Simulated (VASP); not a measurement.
# ZrTiN (P4/nmm) in VASP: further runs

The runs below take ZrTiN through single point, with PBE.

All numbers are computed with VASP 6.6.1; they aren't measurements. Logs are shortened: lines on timing, memory, paths and dates and some standing lists are left out, and cuts for length are marked.

## (1) The cell of the first run

It takes space group P4/nmm (No. 129, tetragonal). Conventional cell: a = 3.252 Å, b = 3.252 Å, c = 8.053 Å, α = 90.00°, β = 90.00°, γ = 90.00°. Within 3.0 Å of Zr (site symmetry 4mm) lie 5 N at 2.27 to 2.30 Å. Ti (site symmetry 4mm) has 1 N at 2.06 Å and 4 Ti at 2.79 Å within 2.8 Å. Within 2.7 Å of N (site symmetry 4mm) lie 1 Ti at 2.06 Å and 5 Zr at 2.27 to 2.30 Å.

The cell was generated, and may not be a known phase.

## (2) Single point, PBE

INCAR reads:

```
PREC     = Accurate       # precision mode
ENCUT    = 520            # plane-wave cutoff, eV
EDIFF    = 1E-7           # SCF threshold, eV
ISMEAR   = 0              # smearing method
SIGMA    = 0.1            # smearing width, eV
LREAL    = False          # projectors in reciprocal space
LASPH    = True           # aspherical terms in the spheres
NELM     = 100            # most SCF steps
ALGO     = Normal         # electronic algorithm
ISIF     = 2              # what is computed and relaxed
LWAVE    = False          # write WAVECAR
LCHARG   = False          # write CHGCAR
GGA      = PE             # functional
NBANDS   = 38             # bands
```

KPOINTS reads:

```
Automatic mesh
0
Gamma
  12 12 6
```

POSCAR reads:

```
ZrTiN
1.0
    3.2522567000      0.0000000000      0.0000000000
    0.0000000000      3.2522567000      0.0000000000
    0.0000000000      0.0000000000      8.0530003000
Zr Ti N
2 2 2
Direct
    0.0000000000      0.5000000000      0.6356320000
    0.5000000000      0.0000000000      0.3643680000
    0.0000000000      0.5000000000      0.0983080000
    0.5000000000      0.0000000000      0.9016920000
    0.0000000000      0.5000000000      0.3540270000
    0.5000000000      0.0000000000      0.6459730000
```

Potentials or basis: VASP PAW PBE potentials, release 64 (Zr_sv, Ti_sv, N).

Run with:

```
cat potpaw_PBE.64/Zr_sv/POTCAR potpaw_PBE.64/Ti_sv/POTCAR potpaw_PBE.64/N/POTCAR > POTCAR
mpirun -np 1 vasp_std > vasp.out
```

OUTCAR:

```text
PREC = Accurate
   ENCUT = 520
   EDIFF = 1E-7
   ISMEAR = 0
   LREAL = False
   LASPH = True
   NELM = 100
   ISIF = 2
   GGA = PE

 ion  position               nearest neighbor table
   1  0.000  0.500  0.636-   5 2.27   6 2.30   6 2.30   6 2.30   6 2.30   4 3.14   4 3.14   4 3.14
                             4 3.14   2 3.17   2 3.17   2 3.17   2 3.17
   2  0.500  0.000  0.364-   6 2.27   5 2.30   5 2.30   5 2.30   5 2.30   3 3.14   3 3.14   3 3.14
                             3 3.14   1 3.17   1 3.17   1 3.17   1 3.17
   3  0.000  0.500  0.098-   5 2.06   4 2.79   4 2.79   4 2.79   4 2.79   2 3.14   2 3.14   2 3.14
                             2 3.14
   4  0.500  0.000  0.902-   6 2.06   3 2.79   3 2.79   3 2.79   3 2.79   1 3.14   1 3.14   1 3.14
                             1 3.14
   5  0.000  0.500  0.354-   3 2.06   1 2.27   2 2.30   2 2.30   2 2.30   2 2.30
   6  0.500  0.000  0.646-   4 2.06   2 2.27   1 2.30   1 2.30   1 2.30   1 2.30

  LATTYP: Found a simple tetragonal cell.
 ALAT       =     3.2522567000
 C/A-ratio  =     2.4761268998

  Lattice vectors:

 A1 = (   3.2522567000,   0.0000000000,   0.0000000000)
 A2 = (   0.0000000000,   3.2522567000,   0.0000000000)
 A3 = (   0.0000000000,   0.0000000000,   8.0530003000)

Analysis of symmetry for initial positions (statically):
=====================================================================
 Subroutine PRICEL returns:
 Original cell was already a primitive cell.

 Routine SETGRP: Setting up the symmetry group for a
 simple tetragonal supercell.

 Subroutine GETGRP returns: Found 16 space group operations
 (whereof  8 operations were pure point group operations)
 out of a pool of 16 trial point group operations.

The static configuration has the point symmetry D_2d.
 The point group associated with its full space group is D_4h.

Analysis of symmetry for dynamics (positions and initial velocities):
=====================================================================
 Subroutine PRICEL returns:
 Original cell was already a primitive cell.

 Routine SETGRP: Setting up the symmetry group for a
 simple tetragonal supercell.

 Subroutine GETGRP returns: Found 16 space group operations
 (whereof  8 operations were pure point group operations)
 out of a pool of 16 trial point group operations.

The dynamic configuration has the point symmetry D_2d.
 The point group associated with its full space group is D_4h.

 Subroutine INISYM returns: Found 16 space group operations
 (whereof  8 operations are pure point group operations),
 and found     1 'primitive' translations

[... 107 lines left out ...]
   NFREE  =      0    steps in history (QN), initial steepest desc. (CG)
   ISIF   =      2    stress and relaxation
   ISYM   =      2    0-nonsym 1-usesym 2-fastsym
   POTIM  = 0.5000    time-step for ionic-motion
   TEBEG  =    0.0;   TEEND  =   0.0 temperature during run
   PSTRESS=    0.0 pullay stress
   NELECT =      58.0000    total number of electrons
   NUPDOWN=      -1.0000    fix difference up-down
   EMIN   =  10.00;   EMAX   =-10.00  energy-range for DOS
   EFERMI =   0.00;   METHOD = LEGACY
   ISMEAR =     0;   SIGMA  =   0.10  broadening in eV -4-tet -1-fermi 0-gaus
   EFERMI_NEDOS =   21; number of points for ismear=-14 and -15
   IALGO  =     38    algorithm
   IMIX   =      4    mixing-type and parameters
     AMIX     =   0.40;   BMIX     =  1.00
     AMIX_MAG =   1.60;   BMIX_MAG =  1.00
  volume/ion in A,a.u.               =      14.20        95.80
  Fermi-wavevector in a.u.,A,eV,Ry     =   1.440263  2.721702 28.223335  2.074357
  Thomas-Fermi vector in A             =   2.559026
   LORBIT       =      0    0 simple, 1 ext, 2 COOP (PROOUT), +10 PAW based schemes
   GGA     = PE    functional components
   LHFCALC =     F    Hartree Fock is set to
   AEXX    =    0.0000 exact exchange contribution
   IVDW    =     0    specifies the selected vdW correction
   LEPSILON=     F    determine dielectric tensor
   LRPA    =     F    only Hartree local field effects (RPA)
 non-spin polarized calculation
 Gauss-broadening in eV      SIGMA  =   0.10
  energy-cutoff  :      520.00
  volume of cell :       85.18
 maximum number of plane-waves:      2320
   NGX = 13   NGY = 13   NGZ = 29

 number of electron      58.0000010 magnetization

 Free energy of the ion-electron system (eV)
  ---------------------------------------------------
  ext. energy  EPLUGINS =         0.00000000
  ---------------------------------------------------
  free energy    TOTEN  =       -56.74855636 eV

  energy without entropy =      -56.73365678  energy(sigma->0) =      -56.74110657

 E-fermi :   9.7748     XC(G=0): -11.9412

 val. band max:        9.7640270148   @ k =   0.2500   0.0000   0.1667
 cond. band min:       9.7834916025   @ k =   0.2500   0.0833   0.3333
 fundamental gap:      0.0194645877
 Fermi energy:         9.7747856307

 k-point     1 :       0.0000    0.0000    0.0000
  band No.  band energies     occupation
      1     -46.9741      2.00000
      2     -46.8495      2.00000
      3     -39.4199      2.00000
      4     -39.2995      2.00000
      5     -23.3545      2.00000
      6     -23.2078      2.00000
[... 973 lines left out ...]
     37      13.3171      0.00000
     38      13.6171      0.00000

 [... further k-points ...]

------------------------ aborting loop because EDIFF is reached ----------------------------------------

  FORCE on cell =-STRESS in cart. coord.  units (eV):
  Direction    XX          YY          ZZ          XY          YZ          ZX
  --------------------------------------------------------------------------------------
  -------------------------------------------------------------------------------------
  Total        0.0306155      0.0306155      0.0783951      0.0000000     -0.0000000      0.0000000
  in kB        0.5758697      0.5758697      1.4745923      0.0000000     -0.0000000      0.0000000
  external PRESSURE =       0.8754439 kB  Pullay stress =       0.0000000 kB

 VOLUME and BASIS-vectors are now :
 -----------------------------------------------------------------------------
  energy-cutoff  :      520.00
  volume of cell :       85.18
      direct lattice vectors                 reciprocal lattice vectors
     3.252256700  0.000000000  0.000000000     0.307478804  0.000000000  0.000000000
     0.000000000  3.252256700  0.000000000     0.000000000  0.307478804  0.000000000
     0.000000000  0.000000000  8.053000300     0.000000000  0.000000000  0.124177321

 POSITION                                       TOTAL-FORCE (eV/Angst)
 -----------------------------------------------------------------------------------
      0.00000      1.62613      5.11874        -0.000000     -0.000000      0.015033
      1.62613      0.00000      2.93426         0.000000      0.000000     -0.015033
      0.00000      1.62613      0.79167         0.000000      0.000000     -0.024565
      1.62613      0.00000      7.26133        -0.000000      0.000000      0.024565
      0.00000      1.62613      2.85098        -0.000000      0.000000      0.008400
      1.62613      0.00000      5.20202        -0.000000      0.000000     -0.008400
 -----------------------------------------------------------------------------------
    total drift:                                0.000000      0.000000      0.000000

  FREE ENERGIE OF THE ION-ELECTRON SYSTEM (eV)
  ---------------------------------------------------
  free  energy   TOTEN  =       -56.7485563640 eV

  energy  without entropy=      -56.7336567810  energy(sigma->0) =      -56.74110657
```

OSZICAR:

```text
N       E                     dE             d eps       ncg     rms          rms(c)
DAV:   1     0.795999734097E+03    0.79600E+03   -0.29318E+04  8520   0.174E+03
DAV:   2     0.440166864435E+02   -0.75198E+03   -0.72550E+03  8780   0.541E+02
DAV:   3    -0.581592064802E+02   -0.10218E+03   -0.99805E+02 13582   0.177E+02
DAV:   4    -0.658091185348E+02   -0.76499E+01   -0.76020E+01 12208   0.449E+01
DAV:   5    -0.663492330497E+02   -0.54011E+00   -0.53950E+00 13006   0.104E+01    0.324E+01
DAV:   6    -0.578654765918E+02    0.84838E+01   -0.68178E+01 11976   0.431E+01    0.138E+01
DAV:   7    -0.575104302996E+02    0.35505E+00   -0.20253E+01 13236   0.239E+01    0.964E+00
DAV:   8    -0.567818726222E+02    0.72856E+00   -0.70080E+00 11680   0.120E+01    0.501E+00
DAV:   9    -0.567471938465E+02    0.34679E-01   -0.59871E-01 11862   0.363E+00    0.120E+00
DAV:  10    -0.567499249248E+02   -0.27311E-02   -0.13829E-01 12798   0.186E+00    0.658E-01
DAV:  11    -0.567483837718E+02    0.15412E-02   -0.20078E-02 11144   0.761E-01    0.175E-01
DAV:  12    -0.567485548252E+02   -0.17105E-03   -0.20927E-03 12698   0.284E-01    0.399E-02
DAV:  13    -0.567485571355E+02   -0.23103E-05   -0.11449E-04 12878   0.817E-02    0.169E-02
DAV:  14    -0.567485573255E+02   -0.19004E-06   -0.15602E-05 10844   0.242E-02    0.652E-03
DAV:  15    -0.567485564347E+02    0.89087E-06   -0.21374E-06 13146   0.814E-03    0.268E-03
DAV:  16    -0.567485563640E+02    0.70650E-07   -0.32255E-07  7934   0.329E-03
   1 F= -.56748556E+02 E0= -.56741107E+02  d E =-.148996E-01
```

It took 2.6 min on 1 thread of Intel Xeon 6975P-C (Granite Rapids), shared host; peak memory 0.41 GiB.

What came out:

| Item | Value |
| --- | --- |
| Free energy | -56.7486 eV |
| Pressure | 0.1 GPa |
| Largest force | 0.025 eV/Å |
| Band gap on the k mesh | zero (bands 29 and 30 overlap by 1.09 eV) |

Forces on the atoms (eV/Å):
```
Zr   0.000  0.000  0.015
Zr   0.000  0.000 -0.015
Ti   0.000  0.000 -0.025
Ti   0.000  0.000  0.025
N    0.000  0.000  0.008
N    0.000  0.000 -0.008
```

Stress tensor (GPa, compression positive):
```
0.06 0.00 0.00
0.00 0.06 0.00
0.00 0.00 0.15
```

## (3) Single point, PBE (14.62 Å³/atom)

This run uses another cell than the first one, of 14.62 Å³/atom.

INCAR reads:

```
PREC = Accurate
ENCUT = 520
EDIFF = 1E-6
ISMEAR = 0
SIGMA = 0.1
LREAL = False
LASPH = True
NELM = 60
ALGO = Normal
ISIF = 2
LWAVE = False
LCHARG = False
GGA = PE
NBANDS = 38
```

KPOINTS is that of step 2.

POSCAR reads:

```
ZrTiN
1.0
    3.2815831622      0.0000000000      0.0000000000
    0.0000000000      3.2815831622      0.0000000000
    0.0000000000      0.0000000000      8.1470005339
Zr Ti N
2 2 2
Direct
    0.0000000000      0.5000000000      0.6340197604
    0.5000000000      0.0000000000      0.3659802396
    0.0000000000      0.5000000000      0.0997683915
    0.5000000000      0.0000000000      0.9002316085
    0.0000000000      0.5000000000      0.3541497464
    0.5000000000      0.0000000000      0.6458502536
```

Potentials or basis: VASP PAW PBE potentials, release 64 (Zr_sv, Ti_sv, N).

Run with:

```
cat potpaw_PBE.64/Zr_sv/POTCAR potpaw_PBE.64/Ti_sv/POTCAR potpaw_PBE.64/N/POTCAR > POTCAR
mpirun -np 1 vasp_std > vasp.out
```

Wall time 2.6 min (1 thread of Intel Xeon 6975P-C (Granite Rapids), shared host); peak memory 0.42 GiB.

The run converged. Its results:

| Quantity | Value |
| --- | --- |
| Free energy | -56.7105 eV |
| Pressure | -4.8 GPa |
| Largest force | 0.024 eV/Å |
| Band gap on the k mesh | zero (bands 29 and 30 overlap by 1.07 eV) |

Forces on the atoms (eV/Å):
```
Zr   0.000  0.000  0.019
Zr   0.000  0.000 -0.019
Ti   0.000  0.000 -0.024
Ti   0.000  0.000  0.024
N    0.000  0.000  0.007
N    0.000  0.000 -0.007
```

Stress tensor (GPa, compression positive):
```
-4.89  0.00  0.00
 0.00 -4.89  0.00
 0.00  0.00 -4.75
```

Levels at points of the mesh, in eV from the Fermi level:
```tsv
k point	band 27	band 28	band 29	band 30	band 31	band 32
(0.00, 0.00, 0.00)	-2.14	-1.07	-0.93	0.28	0.28	1.32
(0.50, 0.00, 0.00)	-0.56	-0.56	0.44	0.44	0.84	0.84
(0.50, 0.50, 0.00)	-1.48	-1.48	-0.12	-0.12	0.96	0.96
(0.00, 0.00, 0.50)	-2.34	-1.68	-0.18	0.40	0.40	1.25
(0.50, 0.00, 0.50)	-0.53	-0.53	0.29	0.29	1.37	1.37
(0.50, 0.50, 0.50)	-1.09	-1.09	-0.24	-0.24	1.58	1.58
```

Caveat: the cell stands under tension.

## (4) Single point, PBE (15.05 Å³/atom)

This run uses another cell than the first one, of 15.05 Å³/atom.

INCAR reads:

```
SYSTEM = ZrTiN
PREC     = Accurate       ! precision mode
ENCUT    = 520            ! plane-wave cutoff, eV
EDIFF    = 1E-7           ! SCF threshold, eV
ISMEAR   = 0              ! smearing method
SIGMA    = 0.1            ! smearing width, eV
LREAL    = .FALSE.        ! projectors in reciprocal space
LASPH    = .TRUE.         ! aspherical terms in the spheres
NELM     = 100            ! most SCF steps
ALGO     = Normal         ! electronic algorithm
ISIF     = 2              ! what is computed and relaxed
LWAVE    = .FALSE.        ! write WAVECAR
LCHARG   = .FALSE.        ! write CHGCAR
GGA      = PE             ! functional
NBANDS   = 38             ! bands
```

KPOINTS reads:

```
regular mesh
0
G
  12 12 6
  0 0 0
```

POSCAR reads:

```
ZrTiN
1.0
    3.3096551991      0.0000000000      0.0000000000
    0.0000000000      3.3096551991      0.0000000000
    0.0000000000      0.0000000000      8.2426661903
Zr Ti N
2 2 2
Direct
    0.0000000000      0.5000000000      0.6324957371
    0.5000000000      0.0000000000      0.3675042629
    0.0000000000      0.5000000000      0.1012684722
    0.5000000000      0.0000000000      0.8987315278
    0.0000000000      0.5000000000      0.3543365656
    0.5000000000      0.0000000000      0.6456634344
```

Run with:

```
cat potpaw_PBE.64/Zr_sv/POTCAR potpaw_PBE.64/Ti_sv/POTCAR potpaw_PBE.64/N/POTCAR > POTCAR
mpirun -np 1 vasp_std > vasp.out
```

Run time: 5.1 min. Hardware: 1 thread of Intel Xeon 6975P-C (Granite Rapids), shared host; peak memory 0.46 GiB.

It converged, with:

```
Free energy            : -56.5996 eV
Pressure               : -9.1 GPa
Largest force          : 0.021 eV/Å
Band gap on the k mesh : zero (bands 29 and 30 overlap by 1.06 eV)
```

Forces in eV/Å, atoms in the order of the input:
```
Zr   0.000  0.000  0.006
Zr   0.000  0.000 -0.006
Ti   0.000  0.000 -0.021
Ti   0.000  0.000  0.021
N    0.000  0.000  0.007
N    0.000  0.000 -0.007
```

Levels at points of the mesh, in eV from the Fermi level:
| k point | band 27 | band 28 | band 29 | band 30 | band 31 | band 32 |
| --- | --- | --- | --- | --- | --- | --- |
| (0.00, 0.00, 0.00) | -2.09 | -1.01 | -0.87 | 0.25 | 0.25 | 1.30 |
| (0.50, 0.00, 0.00) | -0.55 | -0.55 | 0.45 | 0.45 | 0.74 | 0.74 |
| (0.50, 0.50, 0.00) | -1.45 | -1.45 | -0.15 | -0.15 | 0.99 | 0.99 |
| (0.00, 0.00, 0.50) | -2.32 | -1.59 | -0.15 | 0.37 | 0.37 | 1.16 |
| (0.50, 0.00, 0.50) | -0.55 | -0.55 | 0.30 | 0.30 | 1.25 | 1.25 |
| (0.50, 0.50, 0.50) | -1.08 | -1.08 | -0.27 | -0.27 | 1.60 | 1.60 |

Caveat: the cell stands under tension.

## (5) Summary

| cell | gap on the mesh (eV) | pressure (GPa) | largest force (eV/Å) |
| --- | --- | --- | --- |
| a = 3.252, b = 3.252, c = 8.053 Å, 6 atoms, atomic positions A | none | 0.1 | 0.02 |
| a = 3.282, b = 3.282, c = 8.147 Å, 6 atoms, atomic positions B | none | -4.8 | 0.02 |
| a = 3.310, b = 3.310, c = 8.243 Å, 6 atoms, atomic positions C | none | -9.1 | 0.02 |

Alike in all rows: task single point; level PBE; potentials or basis VASP PAW PBE potentials, release 64 (Zr_sv, Ti_sv, N); no spin polarisation; k mesh 12 × 12 × 6; cutoff (eV) 520; smearing gaussian 0.1 eV.

Caveats: the cell stands under tension (at least some runs).

Absolute energies hang on the potentials; compare differences alone.
